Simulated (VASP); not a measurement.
# AlAs in VASP: a series of runs

Runs on AlAs. Level: PBEsol. Tasks: single point.

All numbers are computed with VASP 6.6.1; they aren't measurements. Logs are shortened: lines on timing, memory, paths and dates and some standing lists are left out, and cuts for length are marked.

### Step 1. The cell of the first run

The cell holds a slab with vacuum, 6 atoms: a = 3.745 Å, b = 3.745 Å, c = 15.297 Å, α = 90.00°, β = 90.00°, γ = 90.00°.

### Step 2. Single point, PBEsol

INCAR reads:

```
PREC = Accurate ; ENCUT = 400
EDIFF = 1E-6 ; ISMEAR = -1
SIGMA = 0.1 ; LREAL = False
LASPH = True ; NELM = 120
ALGO = Normal ; ISIF = 2
LWAVE = False ; LCHARG = False
LDIPOL = True ; IDIPOL = 3
DIPOL = 0.5 0.5 0.500 ; GGA = PS
NBANDS = 21 ; GGA_COMPAT = False
NELMDL = -8
```

KPOINTS reads:

```
Automatic mesh
0
Gamma
  4 4 1
```

POSCAR reads:

```
AlAs
1.0
    3.7454823945      0.0000000000      0.0000000000
    0.0000000000      3.7454823945      0.0000000000
    0.0000000000      0.0000000000     15.2969120000
Al As
3 3
Direct
    0.5000000000      0.5000000000      0.3268633565
    0.0000000000      0.0000000000      0.5000000000
    0.5000000000      0.5000000000      0.6731366435
    0.0000000000      0.0000000000      0.3268633565
    0.5000000000      0.5000000000      0.5000000000
    0.0000000000      0.0000000000      0.6731366435
```

Potentials or basis: VASP PAW PBE potentials, release 64 (Al, As).

Launch:

```console
cat potpaw_PBE.64/Al/POTCAR potpaw_PBE.64/As/POTCAR > POTCAR
mpirun -np 1 vasp_std > vasp.out
```

OUTCAR:

```text
PREC = Accurate
   ENCUT = 400
   EDIFF = 1E-6
   ISMEAR = -1
   LREAL = False
   LASPH = True
   NELM = 120
   ISIF = 2
   GGA = PS
   NELMDL = -8

 ion  position               nearest neighbor table
   1  0.500  0.500  0.327-   5 2.65   4 2.65   4 2.65   4 2.65   4 2.65
   2  0.000  0.000  0.500-   4 2.65   6 2.65   5 2.65   5 2.65   5 2.65   5 2.65
   3  0.500  0.500  0.673-   5 2.65   6 2.65   6 2.65   6 2.65   6 2.65
   4  0.000  0.000  0.327-   2 2.65   1 2.65   1 2.65   1 2.65   1 2.65
   5  0.500  0.500  0.500-   1 2.65   3 2.65   2 2.65   2 2.65   2 2.65   2 2.65
   6  0.000  0.000  0.673-   2 2.65   3 2.65   3 2.65   3 2.65   3 2.65

  LATTYP: Found a simple tetragonal cell.
 ALAT       =     3.7454823945
 C/A-ratio  =     4.0840966233

  Lattice vectors:

 A1 = (   3.7454823945,   0.0000000000,   0.0000000000)
 A2 = (   0.0000000000,   3.7454823945,   0.0000000000)
 A3 = (   0.0000000000,   0.0000000000,  15.2969120000)

Analysis of symmetry for initial positions (statically):
=====================================================================
 Subroutine PRICEL returns:
 Original cell was already a primitive cell.

 Routine SETGRP: Setting up the symmetry group for a
 simple tetragonal supercell.

 Subroutine GETGRP returns: Found 16 space group operations
 (whereof 16 operations were pure point group operations)
 out of a pool of 16 trial point group operations.

The static configuration has the point symmetry D_4h.

Analysis of symmetry for dynamics (positions and initial velocities):
=====================================================================
 Subroutine PRICEL returns:
 Original cell was already a primitive cell.

 Routine SETGRP: Setting up the symmetry group for a
 simple tetragonal supercell.

 Subroutine GETGRP returns: Found 16 space group operations
 (whereof 16 operations were pure point group operations)
 out of a pool of 16 trial point group operations.

The dynamic configuration has the point symmetry D_4h.

 Subroutine INISYM returns: Found 16 space group operations
 (whereof 16 operations are pure point group operations),
 and found     1 'primitive' translations

----------------------------------------------------------------------------------------

                                     Primitive cell

  volume of cell :     214.5948

  direct lattice vectors                    reciprocal lattice vectors
     3.745482395  0.000000000  0.000000000     0.266988306  0.000000000  0.000000000
     0.000000000  3.745482395  0.000000000     0.000000000  0.266988306  0.000000000
     0.000000000  0.000000000 15.296912000     0.000000000  0.000000000  0.065372671

  length of vectors
     3.745482395  3.745482395 15.296912000     0.266988306  0.266988306  0.065372671

  position of ions in fractional coordinates (direct lattice)
     0.500000000  0.500000000  0.326863356
     0.000000000  0.000000000  0.500000000
     0.500000000  0.500000000  0.673136644
     0.000000000  0.000000000  0.326863356
     0.500000000  0.500000000  0.500000000
     0.000000000  0.000000000  0.673136644

  ion indices of the primitive-cell ions
   primitive index   ion index
                 1           1
                 2           2
                 3           3
                 4           4
                 5           5
                 6           6

----------------------------------------------------------------------------------------

 KPOINTS: Automatic mesh

Automatic generation of k-mesh.
 Grid dimensions read from file:
 generate k-points for:    4    4    1

 Generating k-lattice:

  Cartesian coordinates                     Fractional coordinates (reciprocal lattice)
     0.066747077  0.000000000  0.000000000     0.250000000  0.000000000  0.000000000
     0.000000000  0.066747077  0.000000000     0.000000000  0.250000000  0.000000000
     0.000000000  0.000000000  0.065372671     0.000000000  0.000000000  1.000000000

  Length of vectors
     0.066747077  0.066747077  0.065372671

  Shift w.r.t. Gamma in fractional coordinates (k-lattice)
     0.000000000  0.000000000  0.000000000

 Subroutine IBZKPT returns following result:
 ===========================================

 Found      6 irreducible k-points:

 Following reciprocal coordinates:
            Coordinates               Weight
  0.000000  0.000000  0.000000      1.000000
  0.250000  0.000000  0.000000      4.000000
  0.500000  0.000000  0.000000      2.000000
  0.250000  0.250000  0.000000      4.000000
  0.500000  0.250000  0.000000      4.000000
  0.500000  0.500000  0.000000      1.000000
   k-points           NKPTS =      6   k-points in BZ     NKDIM =      6   number of bands    NBANDS=     21
   number of dos      NEDOS =    301   number of ions     NIONS =      6
   total plane-waves  NPLWV =  57600
   dimension x,y,z NGX =    24 NGY =   24 NGZ =  100
   dimension x,y,z NGXF=    48 NGYF=   48 NGZF=  200
   ions per type =               3   3
[... 105 lines left out ...]
     12       1.1955      0.42418
     13       2.0041      0.00017
     14       2.8677      0.00000
     15       3.7134      0.00000
     16       4.4428      0.00000
     17       5.0942      0.00000
     18       5.7376      0.00000
     19       5.8292      0.00000
     20       6.4301      0.00000
     21       6.7716      0.00000

 k-point     3 :       0.5000    0.0000    0.0000
  band No.  band energies     occupation
      1      -9.8621      2.00000
      2      -9.6320      2.00000
      3      -9.4628      2.00000
      4      -5.6728      2.00000
      5      -5.1561      2.00000
      6      -4.7449      2.00000
      7      -1.1885      2.00000
      8      -0.9963      2.00000
      9       0.6276      1.97493
     10       0.7507      1.91667
     11       0.9048      1.66242
     12       1.0469      1.08657
     13       2.9279      0.00000
     14       3.7257      0.00000
     15       3.9687      0.00000
     16       4.1154      0.00000
     17       4.2993      0.00000
     18       4.4759      0.00000
     19       4.8934      0.00000
     20       5.0529      0.00000
     21       6.1046      0.00000

 k-point     4 :       0.2500    0.2500    0.0000
  band No.  band energies     occupation
      1     -10.5533      2.00000
      2      -9.7165      2.00000
      3      -9.0236      2.00000
      4      -4.0582      2.00000
      5      -3.9678      2.00000
      6      -3.1282      2.00000
      7      -2.6180      2.00000
      8      -2.1755      2.00000
      9      -2.0532      2.00000
     10      -0.9689      2.00000
     11       0.3445      1.99850
     12       0.7103      1.94355
     13       2.1910      0.00003
     14       2.8937      0.00000
     15       3.7786      0.00000
     16       4.7072      0.00000
     17       5.0280      0.00000
     18       5.5884      0.00000
     19       5.6893      0.00000
     20       6.2860      0.00000
     21       6.4506      0.00000

 k-point     5 :       0.5000    0.2500    0.0000
  band No.  band energies     occupation
      1      -9.4834      2.00000
      2      -9.2424      2.00000
      3      -9.0982      2.00000
      4      -5.0355      2.00000
      5      -4.6250      2.00000
      6      -4.2607      2.00000
      7      -1.9252      2.00000
      8      -1.8858      2.00000
      9      -1.6537      2.00000
     10      -1.0836      2.00000
     11      -0.7728      2.00000
     12       0.2168      1.99958
     13       1.0752      0.94536
     14       1.3197      0.14421
     15       2.6791      0.00000
     16       3.6555      0.00000
     17       5.8560      0.00000
     18       6.1645      0.00000
     19       6.6569      0.00000
     20       6.7414      0.00000
     21       7.5534      0.00000

 k-point     6 :       0.5000    0.5000    0.0000
  band No.  band energies     occupation
      1      -8.9810      2.00000
      2      -8.7188      2.00000
      3      -8.6219      2.00000
      4      -4.2676      2.00000
      5      -4.2676      2.00000
      6      -3.2979      2.00000
      7      -3.2979      2.00000
      8      -3.0994      2.00000
      9      -2.4256      2.00000
     10      -2.0531      2.00000
     11      -2.0531      2.00000
     12      -1.3554      2.00000
     13      -0.2022      1.99999
     14       0.8714      1.74609
     15       2.9303      0.00000
     16       4.4734      0.00000
     17       4.4734      0.00000
     18       4.6662      0.00000
     19       6.7839      0.00000
     20       6.7839      0.00000
     21       7.3910      0.00000

------------------------ aborting loop because EDIFF is reached ----------------------------------------

 vacuum level on the upper side and lower side of the slab       (xc-potential included)        -0.533        -0.533

  FORCE on cell =-STRESS in cart. coord.  units (eV):
  Direction    XX          YY          ZZ          XY          YZ          ZX
  --------------------------------------------------------------------------------------
  -------------------------------------------------------------------------------------
  Total       -2.9325536     -2.9325536     -3.3098850      0.0000000      0.0000000      0.0000000
  in kB      -21.8946118    -21.8946118    -24.7117896      0.0000000      0.0000000      0.0000000
  external PRESSURE =     -22.8336711 kB  Pullay stress =       0.0000000 kB

 VOLUME and BASIS-vectors are now :
 -----------------------------------------------------------------------------
  energy-cutoff  :      400.00
  volume of cell :      214.59
      direct lattice vectors                 reciprocal lattice vectors
     3.745482395  0.000000000  0.000000000     0.266988306  0.000000000  0.000000000
     0.000000000  3.745482395  0.000000000     0.000000000  0.266988306  0.000000000
     0.000000000  0.000000000 15.296912000     0.000000000  0.000000000  0.065372671

 POSITION                                       TOTAL-FORCE (eV/Angst)
 -----------------------------------------------------------------------------------
      1.87274      1.87274      5.00000        -0.000000     -0.000000      0.727482
      0.00000      0.00000      7.64846        -0.000000     -0.000000     -0.000000
      1.87274      1.87274     10.29691        -0.000000     -0.000000     -0.727482
      0.00000      0.00000      5.00000        -0.000000      0.000000     -0.107918
      1.87274      1.87274      7.64846        -0.000000     -0.000000     -0.000000
      0.00000      0.00000     10.29691         0.000000      0.000000      0.107918
 -----------------------------------------------------------------------------------
    total drift:                               -0.000000      0.000000     -0.000000

  FREE ENERGIE OF THE ION-ELECTRON SYSTEM (eV)
  ---------------------------------------------------
  free  energy   TOTEN  =       -27.4137707133 eV

  energy  without entropy=      -27.2757278480  energy(sigma->0) =      -27.34474928

 vacuum level on the upper side and lower side of the slab         5.033         5.033
```

It took 25 s on 1 thread of Intel Xeon Platinum 8259CL at 2.50GHz (Skylake/Cascade Lake), shared host; peak memory 0.23 GiB.

What came out:

| Property | Result |
| --- | --- |
| Free energy | -27.4138 eV |
| Largest force | 0.727 eV/Å |
| Band gap on the k mesh | zero (bands 12 and 13 overlap by 1.40 eV) |

Forces on the atoms (eV/Å):
```
Al   0.000  0.000  0.727
Al   0.000  0.000  0.000
Al   0.000  0.000 -0.727
As   0.000  0.000 -0.108
As   0.000  0.000  0.000
As   0.000  0.000  0.108
```

Levels at points of the mesh, in eV from the Fermi level:
```csv
k point,band 8,band 9,band 10,band 11,band 12,band 13,band 14,band 15,band 16,band 17
"(0.00, 0.00, 0.00)",-1.73,-1.26,-1.26,-0.52,-0.19,-0.19,0.79,2.19,2.79,3.06
"(0.50, 0.00, 0.00)",-2.06,-0.44,-0.31,-0.16,-0.02,1.86,2.66,2.90,3.05,3.24
"(0.50, 0.50, 0.00)",-4.16,-3.49,-3.12,-3.12,-2.42,-1.27,-0.19,1.87,3.41,3.41
```

Caveat: the k points lie up to 0.42 Å⁻¹ apart, too coarse for converged energies and pressures of a metal; the PAW data sets were made with another functional, which shifts forces and pressure a little.

### Step 3. Single point, PBEsol

This run uses another cell than the first one.

INCAR reads:

```
PREC     = Accurate       # precision mode
ENCUT    = 400            # plane-wave cutoff, eV
EDIFF    = 1E-6           # SCF threshold, eV
ISMEAR   = -1             # smearing method
SIGMA    = 0.1            # smearing width, eV
LREAL    = False          # projectors in reciprocal space
LASPH    = True           # aspherical terms in the spheres
NELM     = 120            # most SCF steps
ALGO     = Normal         # electronic algorithm
ISIF     = 2              # what is computed and relaxed
LWAVE    = False          # write WAVECAR
LCHARG   = False          # write CHGCAR
LDIPOL   = True         
IDIPOL   = 3            
DIPOL    = 0.5 0.5 0.500
GGA      = PS             # functional
NBANDS   = 21             # bands
GGA_COMPAT= False        
NELMDL   = -8
```

KPOINTS is that of step 2.

POSCAR reads:

```
AlAs
1.0
    3.7454823945      0.0000000000      0.0000000000
    0.0000000000      3.7454823945      0.0000000000
    0.0000000000      0.0000000000     18.2969120000
Al As
3 3
Direct
    0.5000000000      0.5000000000      0.3552512030
    0.0000000000      0.0000000000      0.5000000000
    0.5000000000      0.5000000000      0.6447487970
    0.0000000000      0.0000000000      0.3552512030
    0.5000000000      0.5000000000      0.5000000000
    0.0000000000      0.0000000000      0.6447487970
```

Potentials or basis: VASP PAW PBE potentials, release 64 (Al, As).

Launch:

```console
cat potpaw_PBE.64/Al/POTCAR potpaw_PBE.64/As/POTCAR > POTCAR
mpirun -np 1 vasp_std > vasp.out
```

Wall time 30 s (1 thread of Intel Xeon Platinum 8259CL at 2.50GHz (Skylake/Cascade Lake), shared host); peak memory 0.24 GiB.

The run converged. Its results:

```yaml
Free_energy: -27.4138 eV
Largest_force: 0.728 eV/Å
Band_gap_on_the_k_mesh: zero (bands 12 and 13 overlap by 1.40 eV)
```

Forces on the atoms (eV/Å):
```
Al   0.000  0.000  0.728
Al   0.000  0.000  0.000
Al   0.000  0.000 -0.728
As   0.000  0.000 -0.108
As   0.000  0.000  0.000
As   0.000  0.000  0.108
```

Levels at points of the mesh, in eV from the Fermi level:
```csv
k point,band 8,band 9,band 10,band 11,band 12,band 13,band 14,band 15,band 16,band 17
"(0.00, 0.00, 0.00)",-1.73,-1.26,-1.26,-0.52,-0.18,-0.18,0.80,2.19,2.79,2.99
"(0.50, 0.00, 0.00)",-2.06,-0.44,-0.31,-0.16,-0.02,1.87,2.66,2.90,3.05,3.23
"(0.50, 0.50, 0.00)",-4.16,-3.49,-3.12,-3.12,-2.42,-1.27,-0.19,1.87,3.41,3.41
```

Caveat: the k points lie up to 0.42 Å⁻¹ apart, too coarse for converged energies and pressures of a metal; the PAW data sets were made with another functional, which shifts forces and pressure a little.

### Step 4. Single point, PBEsol

This run uses another cell than the first one.

INCAR reads:

```
PREC = Accurate ; ENCUT = 400
EDIFF = 1E-6 ; ISMEAR = -1
SIGMA = 0.1 ; LREAL = F
LASPH = T ; NELM = 120
ALGO = Normal ; ISIF = 2
LWAVE = F ; LCHARG = T
LDIPOL = T ; IDIPOL = 3
DIPOL = 0.5 0.5 0.500 ; GGA = PS
LELF = T ; LVHAR = T
LVACPOTAV = T ; NBANDS = 21
GGA_COMPAT = F ; NELMDL = -8
```

KPOINTS reads:

```
regular mesh
0
Gamma
  4 4 1
```

POSCAR reads:

```
AlAs
1.0
    3.7454823945      0.0000000000      0.0000000000
    0.0000000000      3.7454823945      0.0000000000
    0.0000000000      0.0000000000     21.2969120000
Al As
3 3
Direct
    0.5000000000      0.5000000000      0.3756413136
    0.0000000000      0.0000000000      0.5000000000
    0.5000000000      0.5000000000      0.6243586864
    0.0000000000      0.0000000000      0.3756413136
    0.5000000000      0.5000000000      0.5000000000
    0.0000000000      0.0000000000      0.6243586864
```

Launch:

```console
cat potpaw_PBE.64/Al/POTCAR potpaw_PBE.64/As/POTCAR > POTCAR
mpirun -np 1 vasp_std > vasp.out
```

Run time: 40 s. Hardware: 1 thread of Intel Xeon Platinum 8259CL at 2.50GHz (Skylake/Cascade Lake), shared host; peak memory 0.26 GiB.

The run converged. Its results:

| Quantity | Value |
| --- | --- |
| Free energy | -27.4141 eV |
| Largest force | 0.728 eV/Å |
| Band gap on the k mesh | zero (bands 12 and 13 overlap by 1.40 eV) |

Forces on the atoms (eV/Å):
```
Al   0.000  0.000  0.728
Al   0.000  0.000  0.000
Al   0.000  0.000 -0.728
As   0.000  0.000 -0.108
As   0.000  0.000  0.000
As   0.000  0.000  0.108
```

Levels at points of the mesh, in eV from the Fermi level:
| k point | band 8 | band 9 | band 10 | band 11 | band 12 | band 13 | band 14 | band 15 | band 16 | band 17 |
| --- | --- | --- | --- | --- | --- | --- | --- | --- | --- | --- |
| (0.00, 0.00, 0.00) | -1.73 | -1.26 | -1.26 | -0.52 | -0.18 | -0.18 | 0.80 | 2.19 | 2.79 | 2.98 |
| (0.50, 0.00, 0.00) | -2.06 | -0.44 | -0.31 | -0.16 | -0.02 | 1.87 | 2.66 | 2.90 | 3.05 | 3.23 |
| (0.50, 0.50, 0.00) | -4.16 | -3.49 | -3.12 | -3.12 | -2.42 | -1.27 | -0.19 | 1.87 | 3.41 | 3.41 |

Caveat: the k points lie up to 0.42 Å⁻¹ apart, too coarse for converged energies and pressures of a metal; the PAW data sets were made with another functional, which shifts forces and pressure a little.

### Step 5. The runs side by side

```csv
cell,gap on the mesh (eV),largest force (eV/Å)
"a = 3.745, b = 3.745, c = 15.297 Å, 6 atoms",none,0.73
"a = 3.745, b = 3.745, c = 18.297 Å, 6 atoms",none,0.73
"a = 3.745, b = 3.745, c = 21.297 Å, 6 atoms",none,0.73
```

Alike in all rows: task single point; level PBEsol; potentials or basis VASP PAW PBE potentials, release 64 (Al, As); no spin polarisation; k mesh 4 × 4 × 1; cutoff (eV) 400; smearing fermi-dirac 0.1 eV.

Caveats: all runs use coarse meshes; the PAW data sets were made with another functional, which shifts forces and pressure a little.

Total energies depend on the potentials used, so only differences within one code and one set of settings carry meaning.
